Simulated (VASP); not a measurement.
# SrIrO3 (Pmm2) in VASP: further runs

The runs below take SrIrO3 through single point, with LDA.

Everything below comes from runs of VASP 6.6.1. Logs are shortened: lines on timing, memory, paths and dates and some standing lists are left out, and cuts for length are marked.

## 1. The cell of the first run

It takes space group Pmm2 (No. 25, orthorhombic). The conventional cell has a = 3.998 Å, b = 3.998 Å, c = 3.998 Å, α = 90.00°, β = 90.00°, γ = 90.00°. Within 3.5 Å of Sr (site symmetry mm2) lie 12 O at 2.69 to 2.97 Å and 8 Ir at 3.46 Å. Ir (site symmetry mm2) has 6 O at 2.00 to 2.01 Å within 2.6 Å. Within 2.6 Å of O (site symmetry mm2) lie 2 Ir at 2.00 Å. Within 2.7 Å of O (site symmetry mm2) lie 2 Ir at 2.00 Å and 2 O at 2.69 Å. O (site symmetry mm2) has 2 Ir at 2.01 Å and 2 Sr at 2.69 Å and 2 O at 2.69 Å within 2.7 Å.

## 2. Single point, LDA

Contents of INCAR:

```
SYSTEM = SrIrO3
ALGO     = Normal         ! electronic algorithm
EDIFF    = 1E-6           ! SCF threshold, eV
ENCUT    = 600            ! plane-wave cutoff, eV
GGA      = CA             ! functional
GGA_COMPAT= .FALSE.      
ISIF     = 2              ! what is computed and relaxed
ISMEAR   = -1             ! smearing method
LASPH    = .TRUE.         ! aspherical terms in the spheres
LCHARG   = .TRUE.         ! write CHGCAR
LELF     = .TRUE.         ! ELF
LREAL    = .FALSE.        ! projectors in reciprocal space
LVHAR    = .TRUE.       
LWAVE    = .FALSE.        ! write WAVECAR
NBANDS   = 26             ! bands
NELM     = 120            ! most SCF steps
PREC     = Accurate       ! precision mode
SIGMA    = 0.05           ! smearing width, eV
```

Contents of KPOINTS:

```
k-points
0
G
  6 6 6
  0 0 0
```

Contents of POSCAR:

```
SrIrO3
1.0
    3.9980480000      0.0000000000      0.0000000000
    0.0000000000      3.9980480000      0.0000000000
    0.0000000000      0.0000000000      3.9980480000
Sr Ir O
1 1 3
Direct
    0.0000000000      0.0000000000      0.0000000000
    0.5000000000      0.5000000000      0.5000000000
    0.5000000000      0.5000000000      0.0000000000
    0.5000000000      0.0000000000      0.5000000000
    0.0000000000      0.4499755881      0.5000000000
```

Potentials or basis: VASP PAW LDA potentials, release 64 (Sr_sv, Ir, O).

The run is started by

```bash
$ cat potpaw_LDA.64/Sr_sv/POTCAR potpaw_LDA.64/Ir/POTCAR potpaw_LDA.64/O/POTCAR > POTCAR
$ mpirun -np 1 vasp_std > vasp.out
```

OUTCAR:

```text
SYSTEM = SrIrO3
   EDIFF = 1E-6
   ENCUT = 600
   GGA = CA
   ISIF = 2
   ISMEAR = -1
   LASPH = .TRUE.
   LREAL = .FALSE.
   NELM = 120
   PREC = Accurate

 ion  position               nearest neighbor table
   1  0.000  0.000  0.000-   5 2.69   5 2.69   3 2.83   4 2.83   4 2.83   3 2.83   3 2.83   4 2.83
                             4 2.83   3 2.83   5 2.97   5 2.97   2 3.46   2 3.46   2 3.46   2 3.46
   2  0.500  0.500  0.500-   3 2.00   4 2.00   3 2.00   4 2.00   5 2.01   5 2.01   1 3.46   1 3.46
                             1 3.46   1 3.46   1 3.46   1 3.46   1 3.46   1 3.46
   3  0.500  0.500  0.000-   2 2.00   2 2.00   1 2.83   1 2.83   1 2.83   1 2.83
   4  0.500  0.000  0.500-   2 2.00   2 2.00   1 2.83   1 2.83   1 2.83   1 2.83
   5  0.000  0.450  0.500-   2 2.01   2 2.01   1 2.69   1 2.69   1 2.97   1 2.97

  LATTYP: Found a simple cubic cell.
 ALAT       =     3.9980480000

  Lattice vectors:

 A1 = (   3.9980480000,   0.0000000000,   0.0000000000)
 A2 = (   0.0000000000,   3.9980480000,   0.0000000000)
 A3 = (   0.0000000000,   0.0000000000,   3.9980480000)

Analysis of symmetry for initial positions (statically):
=====================================================================
 Subroutine PRICEL returns:
 Original cell was already a primitive cell.

 Routine SETGRP: Setting up the symmetry group for a
 simple cubic supercell.

 Subroutine GETGRP returns: Found  4 space group operations
 (whereof  4 operations were pure point group operations)
 out of a pool of 48 trial point group operations.

The static configuration has the point symmetry C_2v.

Analysis of symmetry for dynamics (positions and initial velocities):
=====================================================================
 Subroutine PRICEL returns:
 Original cell was already a primitive cell.

 Routine SETGRP: Setting up the symmetry group for a
 simple cubic supercell.

 Subroutine GETGRP returns: Found  4 space group operations
 (whereof  4 operations were pure point group operations)
 out of a pool of 48 trial point group operations.

The dynamic configuration has the point symmetry C_2v.

 Subroutine INISYM returns: Found  4 space group operations
 (whereof  4 operations are pure point group operations),
 and found     1 'primitive' translations

----------------------------------------------------------------------------------------

                                     Primitive cell

  volume of cell :      63.9063
[... 95 lines left out ...]
   EDIFF  = 0.1E-05   stopping-criterion for ELM
   LREAL  =      F    real-space projection
   EDIFFG = 0.1E-04   stopping-criterion for IOM
   NSW    =      0    number of steps for IOM
   IBRION =     -1    ionic relax: 0-MD 1-quasi-New 2-CG
   NFREE  =      0    steps in history (QN), initial steepest desc. (CG)
   ISIF   =      2    stress and relaxation
   ISYM   =      2    0-nonsym 1-usesym 2-fastsym
   POTIM  = 0.5000    time-step for ionic-motion
   TEBEG  =    0.0;   TEEND  =   0.0 temperature during run
   PSTRESS=    0.0 pullay stress
   NELECT =      37.0000    total number of electrons
   NUPDOWN=      -1.0000    fix difference up-down
   EMIN   =  10.00;   EMAX   =-10.00  energy-range for DOS
   EFERMI =   0.00;   METHOD = LEGACY
   ISMEAR =    -1;   SIGMA  =   0.05  broadening in eV -4-tet -1-fermi 0-gaus
   EFERMI_NEDOS =   21; number of points for ismear=-14 and -15
   IALGO  =     38    algorithm
   IMIX   =      4    mixing-type and parameters
     AMIX     =   0.40;   BMIX     =  1.00
     AMIX_MAG =   1.60;   BMIX_MAG =  1.00
  volume/ion in A,a.u.               =      12.78        86.25
  Fermi-wavevector in a.u.,A,eV,Ry     =   1.364460  2.578455 25.330653  1.861750
  Thomas-Fermi vector in A             =   2.490774
   LORBIT       =      0    0 simple, 1 ext, 2 COOP (PROOUT), +10 PAW based schemes
   GGA     = CA    functional components
   LHFCALC =     F    Hartree Fock is set to
   AEXX    =    0.0000 exact exchange contribution
   IVDW    =     0    specifies the selected vdW correction
   LEPSILON=     F    determine dielectric tensor
   LRPA    =     F    only Hartree local field effects (RPA)
 non-spin polarized calculation
  energy-cutoff  :      600.00
  volume of cell :       63.91
 maximum number of plane-waves:      2176
   NGX = 15   NGY = 15   NGZ = 15

 number of electron      37.0000000 magnetization

 Free energy of the ion-electron system (eV)
  ---------------------------------------------------
  ext. energy  EPLUGINS =         0.00000000
  ---------------------------------------------------
  free energy    TOTEN  =       -37.29061036 eV

  energy without entropy =      -37.24988027  energy(sigma->0) =      -37.27024531

 E-fermi :   4.9082     XC(G=0): -11.7308

 val. band max:        4.9058241539   @ k =   0.0000   0.5000   0.5000
 cond. band min:       4.9084489702   @ k =   0.1667   0.5000   0.5000
 fundamental gap:      0.0026248162
 Fermi energy:         4.9082038443

 k-point     1 :       0.0000    0.0000    0.0000
  band No.  band energies     occupation
      1     -29.3234      2.00000
      2     -14.5144      2.00000
      3     -13.5296      2.00000
      4     -13.4103      2.00000
      5     -11.4163      2.00000
      6     -11.4032      2.00000
[... 685 lines left out ...]
     25      11.5053      0.00000
     26      12.1862      0.00000

 [... further k-points ...]

------------------------ aborting loop because EDIFF is reached ----------------------------------------

  FORCE on cell =-STRESS in cart. coord.  units (eV):
  Direction    XX          YY          ZZ          XY          YZ          ZX
  --------------------------------------------------------------------------------------
  -------------------------------------------------------------------------------------
  Total       -3.8182281     -4.4068498     -4.5983629      0.0000000      0.0000000      0.0000000
  in kB      -95.7256758   -110.4828364   -115.2842066      0.0000000      0.0000000      0.0000000
  external PRESSURE =    -107.1642396 kB  Pullay stress =       0.0000000 kB

 VOLUME and BASIS-vectors are now :
 -----------------------------------------------------------------------------
  energy-cutoff  :      600.00
  volume of cell :       63.91
      direct lattice vectors                 reciprocal lattice vectors
     3.998048000  0.000000000  0.000000000     0.250122060  0.000000000  0.000000000
     0.000000000  3.998048000  0.000000000     0.000000000  0.250122060  0.000000000
     0.000000000  0.000000000  3.998048000     0.000000000  0.000000000  0.250122060

 POSITION                                       TOTAL-FORCE (eV/Angst)
 -----------------------------------------------------------------------------------
      0.00000      0.00000      0.00000         0.000000      0.123158      0.000000
      1.99902      1.99902      1.99902         0.000000      0.081772      0.000000
      1.99902      1.99902      0.00000         0.000000      0.088729      0.000000
      1.99902      0.00000      1.99902         0.000000     -0.261589      0.000000
      0.00000      1.79902      1.99902         0.000000     -0.032070      0.000000
 -----------------------------------------------------------------------------------
    total drift:                                0.000000      0.000105     -0.000000

  FREE ENERGIE OF THE ION-ELECTRON SYSTEM (eV)
  ---------------------------------------------------
  free  energy   TOTEN  =       -37.2906103575 eV

  energy  without entropy=      -37.2498802712  energy(sigma->0) =      -37.27024531
```

OSZICAR:

```text
N       E                     dE             d eps       ncg     rms          rms(c)
DAV:   1     0.327304796121E+03    0.32730E+03   -0.20610E+04  3328   0.157E+03
DAV:   2    -0.158934289053E+02   -0.34320E+03   -0.32672E+03  3584   0.372E+02
DAV:   3    -0.431672039903E+02   -0.27274E+02   -0.26693E+02  4266   0.111E+02
DAV:   4    -0.441916636072E+02   -0.10245E+01   -0.10187E+01  5390   0.193E+01
DAV:   5    -0.442120656578E+02   -0.20402E-01   -0.20384E-01  4272   0.220E+00    0.376E+01
DAV:   6    -0.380385319538E+02    0.61735E+01   -0.31796E+01  4884   0.473E+01    0.229E+01
DAV:   7    -0.374224273657E+02    0.61610E+00   -0.40280E+00  5032   0.220E+01    0.130E+01
DAV:   8    -0.373214120217E+02    0.10102E+00   -0.63599E-01  5262   0.863E+00    0.216E+00
DAV:   9    -0.372961067597E+02    0.25305E-01   -0.85746E-02  4816   0.259E+00    0.957E-01
DAV:  10    -0.372925478505E+02    0.35589E-02   -0.12366E-02  4628   0.907E-01    0.569E-01
DAV:  11    -0.372913219173E+02    0.12259E-02   -0.27590E-03  4964   0.491E-01    0.348E-01
DAV:  12    -0.372906167668E+02    0.70515E-03   -0.28067E-03  4836   0.527E-01    0.802E-02
DAV:  13    -0.372906153657E+02    0.14011E-05   -0.23051E-04  4072   0.107E-01    0.468E-02
DAV:  14    -0.372906109660E+02    0.43997E-05   -0.29934E-05  4684   0.496E-02    0.103E-02
DAV:  15    -0.372906103575E+02    0.60850E-06   -0.30238E-06  3916   0.145E-02
   1 F= -.37290610E+02 E0= -.37270245E+02  d E =-.407301E-01
```

It took 57 s on 1 thread of Intel Xeon Platinum 8488C (Sapphire Rapids), shared host; peak memory 0.26 GiB.

What came out:

| Property | Result |
| --- | --- |
| Free energy | -37.2906 eV |
| Pressure | -10.7 GPa |
| Largest force | 0.262 eV/Å |
| Band gap on the k mesh | zero (an odd number of electrons rules out a gap without spin polarisation) |

Forces on the atoms (eV/Å):
```
Sr   0.000  0.123  0.000
Ir   0.000  0.082  0.000
O    0.000  0.089  0.000
O    0.000 -0.262  0.000
O    0.000 -0.032  0.000
```

Stress tensor (GPa, compression positive):
```
 -9.57   0.00   0.00
  0.00 -11.05   0.00
  0.00   0.00 -11.53
```

Caveat: the cell stands under tension; spin-orbit coupling is left out, which moves the levels of the heavy elements; an odd number of electrons without spin polarisation forces a metal; a magnetic or distorted state may lie lower.

## 3. Single point, LDA

Contents of INCAR:

```
PREC = Accurate ; ENCUT = 600
EDIFF = 1E-6 ; ISMEAR = -1
SIGMA = 0.05 ; LREAL = False
LASPH = True ; NELM = 120
ALGO = Normal ; ISIF = 2
LWAVE = False ; LCHARG = True
LELF = True ; LVHAR = True
NBANDS = 26 ; GGA_COMPAT = False
```

Contents of KPOINTS:

```
Automatic mesh
0
Gamma
  6 6 6
```

Changes to POSCAR since step 2:

```diff
@@ -12,2 +12,2 @@
     0.5000000000      0.0000000000      0.5000000000
-    0.0000000000      0.4499755881      0.5000000000
+    0.0000000000      0.5500244119      0.5000000000
```

Potentials or basis: VASP PAW LDA potentials, release 64 (Sr_sv, Ir, O).

The run is started by

```bash
$ cat potpaw_LDA.64/Sr_sv/POTCAR potpaw_LDA.64/Ir/POTCAR potpaw_LDA.64/O/POTCAR > POTCAR
$ mpirun -np 1 vasp_std > vasp.out
```

It took 55 s on 1 thread of Intel Xeon Platinum 8488C (Sapphire Rapids), shared host; peak memory 0.25 GiB.

The run converged. Its results:

```yaml
Free_energy: -37.2906 eV
Pressure: -10.7 GPa
Largest_force: 0.262 eV/Å
Band_gap_on_the_k_mesh: zero (an odd number of electrons rules out a gap without spin polarisation)
```

Forces in eV/Å, atoms in the order of the input:
```
Sr   0.000 -0.123  0.000
Ir   0.000 -0.082  0.000
O    0.000 -0.089  0.000
O    0.000  0.262  0.000
O    0.000  0.032  0.000
```

Stress tensor (GPa, compression positive):
```
 -9.57   0.00   0.00
  0.00 -11.05   0.00
  0.00   0.00 -11.53
```

Levels at points of the mesh, in eV from the Fermi level:
| k point | band 15 | band 16 | band 17 | band 18 | band 19 | band 20 | band 21 | band 22 | band 23 | band 24 |
| --- | --- | --- | --- | --- | --- | --- | --- | --- | --- | --- |
| (0.00, 0.00, 0.00) | -3.01 | -2.88 | -2.69 | -2.57 | -2.03 | -0.41 | -0.16 | 3.26 | 3.53 | 3.65 |
| (0.50, 0.00, 0.00) | -3.15 | -3.01 | -3.01 | -0.40 | -0.17 | -0.11 | 2.19 | 5.26 | 5.39 | 6.22 |
| (0.00, 0.50, 0.00) | -3.11 | -2.95 | -2.88 | -0.28 | -0.04 | 0.08 | 2.34 | 5.26 | 5.39 | 6.09 |
| (0.00, 0.00, 0.50) | -3.46 | -3.07 | -2.21 | -0.20 | -0.05 | -0.03 | 2.30 | 5.20 | 5.28 | 6.08 |
| (0.50, 0.50, 0.00) | -3.47 | -1.90 | -0.15 | -0.12 | 0.19 | 0.77 | 5.40 | 5.78 | 6.26 | 7.49 |
| (0.00, 0.50, 0.50) | -3.34 | -2.00 | -0.11 | 0.00 | 0.30 | 0.97 | 5.67 | 5.71 | 6.21 | 7.48 |
| (0.50, 0.00, 0.50) | -3.45 | -1.98 | -0.23 | -0.13 | 0.30 | 0.76 | 5.48 | 5.80 | 6.15 | 7.27 |
| (0.50, 0.50, 0.50) | -1.92 | -1.84 | 0.49 | 0.60 | 0.61 | 4.49 | 4.78 | 4.78 | 5.71 | 5.76 |

Caveat: the cell stands under tension; spin-orbit coupling is left out, which moves the levels of the heavy elements; an odd number of electrons without spin polarisation forces a metal; a magnetic or distorted state may lie lower.
